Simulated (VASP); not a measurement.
# SbSe5 (C222) in VASP: single point with PBE

Aim: the single point of SbSe5 with PBE.

Program: VASP 6.6.1. These are calculated values, not measurements. Logs are shortened: lines on timing, memory, paths and dates and some standing lists are left out, and cuts for length are marked.

### Step 1. The cell of the first run

It takes space group C222 (No. 21, orthorhombic). The conventional cell has a = 5.524 Å, b = 8.083 Å, c = 7.653 Å, α = 90.00°, β = 90.00°, γ = 90.00°. Within 4.0 Å of Sb (site symmetry 222) lie 12 Se at 2.93 to 3.92 Å. Se (site symmetry 1) has 2 Se at 2.37 to 2.67 Å and 1 Sb at 2.93 Å within 3.1 Å. Within 3.5 Å of Se (site symmetry 222) lie 4 Se at 2.67 Å.

The cell was generated, and may not be a known phase.

### Step 2. Single point, PBE

Input file INCAR:

```
  PREC = Accurate
  ENCUT = 500
  EDIFF = 1E-6
  ISMEAR = 0
  SIGMA = 0.2
  LREAL = False
  LASPH = True
  NELM = 120
  ALGO = Normal
  ISIF = 2
  LWAVE = False
  LCHARG = False
  GGA = PE
  NBANDS = 26
  GGA_COMPAT = False
```

Input file KPOINTS:

```
Automatic mesh
0
Gamma
  4 4 2
```

Input file POSCAR:

```
SbSe5
1.0
    2.7618452157     -4.0416612274      0.0000000000
    2.7618452157      4.0416612274      0.0000000000
    0.0000000000      0.0000000000      7.6527587442
Sb Se
1 5
Direct
    0.5000000000      0.5000000000      0.5000000000
    0.2582256697      0.8227054594      0.7385181629
    0.7417743303      0.1772945406      0.7385181629
    0.1772945406      0.7417743303      0.2614818371
    0.8227054594      0.2582256697      0.2614818371
    0.0000000000      0.0000000000      0.0000000000
```

Potentials or basis: VASP PAW PBE potentials, release 64 (Sb, Se).

Run with:

```bash
> cat potpaw_PBE.64/Sb/POTCAR potpaw_PBE.64/Se/POTCAR > POTCAR
> mpirun -np 1 vasp_std > vasp.out
```

OUTCAR:

```text
PREC = Accurate
   ENCUT = 500
   EDIFF = 1E-6
   ISMEAR = 0
   LREAL = False
   LASPH = True
   NELM = 120
   ISIF = 2
   GGA = PE

 ion  position               nearest neighbor table
   1  0.500  0.500  0.500-   2 2.93   3 2.93   4 2.93   5 2.93
   2  0.258  0.823  0.739-   3 2.37   6 2.67   1 2.93
   3  0.742  0.177  0.739-   2 2.37   6 2.67   1 2.93
   4  0.177  0.742  0.261-   5 2.37   6 2.67   1 2.93
   5  0.823  0.258  0.261-   4 2.37   6 2.67   1 2.93
   6  0.000  0.000  0.000-   2 2.67   3 2.67   4 2.67   5 2.67

  LATTYP: Found a base centered orthorhombic cell.
 ALAT       =     5.5236904314
 B/A-ratio  =     1.4633916501
 C/A-ratio  =     1.3854430909

  Lattice vectors:

 A1 = (   2.7618452157,  -4.0416612274,   0.0000000000)
 A2 = (   2.7618452157,   4.0416612274,   0.0000000000)
 A3 = (   0.0000000000,   0.0000000000,   7.6527587442)

Analysis of symmetry for initial positions (statically):
=====================================================================
 Subroutine PRICEL returns:
 Original cell was already a primitive cell.

 Routine SETGRP: Setting up the symmetry group for a
 base centered orthorhombic supercell.

 Subroutine GETGRP returns: Found  4 space group operations
 (whereof  4 operations were pure point group operations)
 out of a pool of  8 trial point group operations.

The static configuration has the point symmetry D_2 .

Analysis of symmetry for dynamics (positions and initial velocities):
=====================================================================
 Subroutine PRICEL returns:
 Original cell was already a primitive cell.

 Routine SETGRP: Setting up the symmetry group for a
 base centered orthorhombic supercell.

 Subroutine GETGRP returns: Found  4 space group operations
 (whereof  4 operations were pure point group operations)
 out of a pool of  8 trial point group operations.

The dynamic configuration has the point symmetry D_2 .

 Subroutine INISYM returns: Found  4 space group operations
 (whereof  4 operations are pure point group operations),
 and found     1 'primitive' translations

----------------------------------------------------------------------------------------

                                     Primitive cell

  volume of cell :     170.8470

  direct lattice vectors                    reciprocal lattice vectors
     2.761845216 -4.041661227  0.000000000     0.181038386 -0.123711507  0.000000000
     2.761845216  4.041661227  0.000000000     0.181038386  0.123711507  0.000000000
     0.000000000  0.000000000  7.652758744     0.000000000  0.000000000  0.130671831

  length of vectors
     4.895182782  4.895182782  7.652758744     0.219270231  0.219270231  0.130671831

  position of ions in fractional coordinates (direct lattice)
     0.500000000  0.500000000  0.500000000
     0.258225670  0.822705459  0.738518163
     0.741774330  0.177294541  0.738518163
     0.177294541  0.741774330  0.261481837
     0.822705459  0.258225670  0.261481837
     0.000000000  0.000000000  0.000000000

  ion indices of the primitive-cell ions
   primitive index   ion index
                 1           1
                 2           2
                 3           3
                 4           4
                 5           5
                 6           6

----------------------------------------------------------------------------------------

 KPOINTS: Automatic mesh

Automatic generation of k-mesh.
 Grid dimensions read from file:
 generate k-points for:    4    4    2

 Generating k-lattice:

  Cartesian coordinates                     Fractional coordinates (reciprocal lattice)
     0.045259596 -0.030927877  0.000000000     0.250000000  0.000000000  0.000000000
     0.045259596  0.030927877  0.000000000     0.000000000  0.250000000  0.000000000
     0.000000000  0.000000000  0.065335916     0.000000000  0.000000000  0.500000000

  Length of vectors
     0.054817558  0.054817558  0.065335916

  Shift w.r.t. Gamma in fractional coordinates (k-lattice)
     0.000000000  0.000000000  0.000000000

 Subroutine IBZKPT returns following result:
 ===========================================

 Found     14 irreducible k-points:

 Following reciprocal coordinates:
            Coordinates               Weight
  0.000000  0.000000  0.000000      1.000000
  0.250000  0.000000  0.000000      4.000000
  0.500000  0.000000  0.000000      2.000000
  0.250000  0.250000  0.000000      2.000000
  0.500000  0.250000  0.000000      4.000000
 -0.250000  0.250000  0.000000      2.000000
  0.500000  0.500000  0.000000      1.000000
  0.000000  0.000000  0.500000      1.000000
  0.250000  0.000000  0.500000      4.000000
  0.500000  0.000000  0.500000      2.000000
  0.250000  0.250000  0.500000      2.000000
  0.500000  0.250000  0.500000      4.000000
 -0.250000  0.250000  0.500000      2.000000
  0.500000  0.500000  0.500000      1.000000
   k-points           NKPTS =     14   k-points in BZ     NKDIM =     14   number of bands    NBANDS=     26
   number of dos      NEDOS =    301   number of ions     NIONS =      6
   total plane-waves  NPLWV =  72576
   dimension x,y,z NGX =    36 NGY =   36 NGZ =   56
   dimension x,y,z NGXF=    72 NGYF=   72 NGZF=  112
   ions per type =               1   5
   NGX,Y,Z   is equivalent  to a cutoff of  12.23, 12.23, 12.17 a.u.
   NGXF,Y,Z  is equivalent  to a cutoff of  24.45, 24.45, 24.33 a.u.
 SYSTEM =  unknown system
   PREC   = accura    normal or accurate (medium, high low for compatibility)
   ISTART =      0    job   : 0-new  1-cont  2-samecut
   ICHARG =      2    charge: 1-file 2-atom 10-const
   ISPIN  =      1    spin polarized calculation?
   LNONCOLLINEAR =      F non collinear calculations
   LSORBIT =      F    spin-orbit coupling
   LASPH  =      T    aspherical Exc in radial PAW
   ENCUT  =  500.0 eV  36.75 Ry    6.06 a.u.   8.93  8.93 13.95*2*pi/ulx,y,z
   NELM   =    120;   NELMIN=  2; NELMDL= -5     # of ELM steps
   EDIFF  = 0.1E-05   stopping-criterion for ELM
   LREAL  =      F    real-space projection
   EDIFFG = 0.1E-04   stopping-criterion for IOM
   NSW    =      0    number of steps for IOM
   IBRION =     -1    ionic relax: 0-MD 1-quasi-New 2-CG
   NFREE  =      0    steps in history (QN), initial steepest desc. (CG)
   ISIF   =      2    stress and relaxation
   ISYM   =      2    0-nonsym 1-usesym 2-fastsym
   POTIM  = 0.5000    time-step for ionic-motion
   TEBEG  =    0.0;   TEEND  =   0.0 temperature during run
   PSTRESS=    0.0 pullay stress
   NELECT =      35.0000    total number of electrons
   NUPDOWN=      -1.0000    fix difference up-down
   EMIN   =  10.00;   EMAX   =-10.00  energy-range for DOS
   EFERMI =   0.00;   METHOD = LEGACY
   ISMEAR =     0;   SIGMA  =   0.20  broadening in eV -4-tet -1-fermi 0-gaus
   EFERMI_NEDOS =   21; number of points for ismear=-14 and -15
   IALGO  =     38    algorithm
   IMIX   =      4    mixing-type and parameters
     AMIX     =   0.40;   BMIX     =  1.00
     AMIX_MAG =   1.60;   BMIX_MAG =  1.00
  volume/ion in A,a.u.               =      28.47       192.16
  Fermi-wavevector in a.u.,A,eV,Ry     =   0.965077  1.823730 12.672095  0.931373
  Thomas-Fermi vector in A             =   2.094762
   LORBIT       =      0    0 simple, 1 ext, 2 COOP (PROOUT), +10 PAW based schemes
   GGA     = PE    functional components
   LHFCALC =     F    Hartree Fock is set to
   AEXX    =    0.0000 exact exchange contribution
   IVDW    =     0    specifies the selected vdW correction
   LEPSILON=     F    determine dielectric tensor
   LRPA    =     F    only Hartree local field effects (RPA)
 non-spin polarized calculation
 Gauss-broadening in eV      SIGMA  =   0.20
  energy-cutoff  :      500.00
  volume of cell :      170.85
 maximum number of plane-waves:      4364
   NGX = 17   NGY = 17   NGZ = 27

 number of electron      34.9999999 magnetization

 Free energy of the ion-electron system (eV)
  ---------------------------------------------------
  ext. energy  EPLUGINS =         0.00000000
  ---------------------------------------------------
  free energy    TOTEN  =       -20.36509348 eV

  energy without entropy =      -20.30323250  energy(sigma->0) =      -20.33416299

 E-fermi :   3.2360     XC(G=0):  -8.8705

 val. band max:        3.1725423102   @ k =   0.5000   0.0000   0.0000
 cond. band min:       3.2528415055   @ k =  -0.2500   0.2500   0.0000
 fundamental gap:      0.0802991953
 Fermi energy:         3.2360107831

 k-point     1 :       0.0000    0.0000    0.0000
  band No.  band energies     occupation
      1     -12.0981      2.00000
      2     -11.3329      2.00000
      3      -9.1003      2.00000
      4      -8.2451      2.00000
      5      -7.8218      2.00000
      6      -5.4275      2.00000
[... 18 lines left out ...]
     25       7.9276      0.00000
     26       8.0600      0.00000

 k-point     2 :       0.2500    0.0000    0.0000
  band No.  band energies     occupation
      1     -11.8720      2.00000
      2     -11.1963      2.00000
      3      -9.4518      2.00000
      4      -8.4143      2.00000
      5      -8.1212      2.00000
      6      -5.5396      2.00000
[... 18 lines left out ...]
     25       8.5207      0.00000
     26       8.6741      0.00000

 k-point     3 :       0.5000    0.0000    0.0000
  band No.  band energies     occupation
      1     -11.5169      2.00000
      2     -11.1015      2.00000
      3      -9.8573      2.00000
      4      -8.8162      2.00000
      5      -8.1341      2.00000
      6      -5.7005      2.00000
[... 282 lines left out ...]
 k-point    13 :      -0.2500    0.2500    0.5000
  band No.  band energies     occupation
      1     -11.6164      2.00000
      2     -11.4751      2.00000
      3      -9.6150      2.00000
      4      -8.3658      2.00000
      5      -7.4576      2.00000
      6      -5.7286      2.00000
[... 18 lines left out ...]
     25       9.1675      0.00000
     26       9.4869      0.00000

 k-point    14 :       0.5000    0.5000    0.5000
  band No.  band energies     occupation
      1     -11.2557      2.00000
      2     -11.1571      2.00000
      3     -10.3238      2.00000
      4      -8.6077      2.00000
      5      -7.1554      2.00000
      6      -6.0944      2.00000
[... 18 lines left out ...]
     25       9.3325      0.00000
     26       9.6195      0.00000

------------------------ aborting loop because EDIFF is reached ----------------------------------------

  FORCE on cell =-STRESS in cart. coord.  units (eV):
  Direction    XX          YY          ZZ          XY          YZ          ZX
  --------------------------------------------------------------------------------------
  -------------------------------------------------------------------------------------
  Total       -0.0010390      0.0126273      0.0263896      0.0000000      0.0000000      0.0000000
  in kB       -0.0097438      0.1184168      0.2474781      0.0000000      0.0000000      0.0000000
  external PRESSURE =       0.1187171 kB  Pullay stress =       0.0000000 kB

 VOLUME and BASIS-vectors are now :
 -----------------------------------------------------------------------------
  energy-cutoff  :      500.00
  volume of cell :      170.85
      direct lattice vectors                 reciprocal lattice vectors
     2.761845216 -4.041661227  0.000000000     0.181038386 -0.123711507  0.000000000
     2.761845216  4.041661227  0.000000000     0.181038386  0.123711507  0.000000000
     0.000000000  0.000000000  7.652758744     0.000000000  0.000000000  0.130671831

 POSITION                                       TOTAL-FORCE (eV/Angst)
 -----------------------------------------------------------------------------------
      2.76185      0.00000      3.82638         0.000000      0.000000      0.000000
      2.98536      2.28144      5.65170         0.013284     -0.006375     -0.007575
      2.53833     -2.28144      5.65170        -0.013284      0.006375     -0.007575
      2.53833      2.28144      2.00106        -0.013284     -0.006375      0.007575
      2.98536     -2.28144      2.00106         0.013284      0.006375      0.007575
      0.00000      0.00000      0.00000         0.000000      0.000000      0.000000
 -----------------------------------------------------------------------------------
    total drift:                               -0.000000     -0.000000     -0.000000

  FREE ENERGIE OF THE ION-ELECTRON SYSTEM (eV)
  ---------------------------------------------------
  free  energy   TOTEN  =       -20.3650934797 eV

  energy  without entropy=      -20.3032325018  energy(sigma->0) =      -20.33416299
```

Run time: 31 s. Hardware: 1 thread of Intel Xeon 8481C, shared host; peak memory 0.26 GiB.

Results:

```
Free energy            : -20.3651 eV
Pressure               : 0.0 GPa
Largest force          : 0.017 eV/Å
Band gap on the k mesh : zero (an odd number of electrons rules out a gap without spin polarisation)
```

Forces on the atoms (eV/Å):
```
Sb   0.000  0.000  0.000
Se   0.013 -0.006 -0.008
Se  -0.013  0.006 -0.008
Se  -0.013 -0.006  0.008
Se   0.013  0.006  0.008
Se   0.000  0.000  0.000
```

Levels at points of the mesh, in eV from the Fermi level:
| k point | band 14 | band 15 | band 16 | band 17 | band 18 | band 19 | band 20 | band 21 |
| --- | --- | --- | --- | --- | --- | --- | --- | --- |
| (0.00, 0.00, 0.00) | -1.76 | -1.31 | -0.94 | -0.49 | -0.44 | 0.04 | 0.33 | 2.34 |
| (0.50, 0.00, 0.00) | -1.63 | -1.27 | -1.07 | -0.81 | -0.06 | 0.80 | 1.42 | 2.08 |
| (0.50, 0.50, 0.00) | -1.01 | -0.83 | -0.66 | -0.57 | -0.43 | 0.58 | 0.76 | 3.09 |
| (0.00, 0.00, 0.50) | -2.08 | -1.93 | -1.61 | -1.04 | -0.30 | 1.34 | 2.20 | 2.44 |
| (0.50, 0.00, 0.50) | -2.04 | -1.08 | -1.04 | -0.48 | -0.45 | 0.15 | 0.73 | 0.81 |
| (0.50, 0.50, 0.50) | -1.23 | -0.85 | -0.50 | -0.35 | 0.26 | 1.94 | 2.27 | 2.56 |

Caveat: the k points lie up to 0.41 Å⁻¹ apart, too coarse for converged energies and pressures of a metal; spin-orbit coupling is left out, which moves the levels of the heavy elements; an odd number of electrons without spin polarisation forces a metal; a magnetic or distorted state may lie lower.

The gap in the log of VASP goes by the Fermi energy; the results here count the filled bands.